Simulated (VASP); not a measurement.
Runs of VASP 6.6.1 on AgCl. The structure is that of space group R-3m (No. 166), or close to it. The cells are those of the table. 

```tsv
cell	gap on the mesh (eV)	pressure (GPa)
a = 3.460 Å, angles 82.7°, 2 atoms	1.02	-1.1
a = 3.439 Å, angles 87.0°, 2 atoms	(a)	-1.7
a = 3.531 Å, angles 75.7°, 2 atoms	(c)	0.3
a = 3.673 Å, angles 67.3°, 2 atoms	1.28	2.2
a = 3.517 Å, angles 101.4°, 2 atoms	1.29	(b)
```

Alike in all rows: task single point; level r2SCAN; potentials or basis VASP PAW PBE potentials, release 64 (Ag, Cl); no spin polarisation; k mesh 10 × 10 × 10; cutoff (eV) 520; smearing gaussian 0.05 eV.

**Question.** Fill in the values left out.

**Answer.** (a) 1.05; (b) 5.4; (c) 1.13.

Caveats: the PAW data sets were made with another functional, which shifts forces and pressure a little; the cell stands under pressure (at least some runs).

A k mesh can miss the band edges, and the runs leave out spin-orbit coupling on Ag.

Cost: 5 timed runs behind this (r2SCAN single point; inputs of 2 atoms) took 8.1 to 11 min of wall time each (median 10 min), on one MPI rank of virtual AMD Turin. Launch command: `mpirun -np 1 vasp_std > vasp.out`. The hosts were shared, so the times are rough.
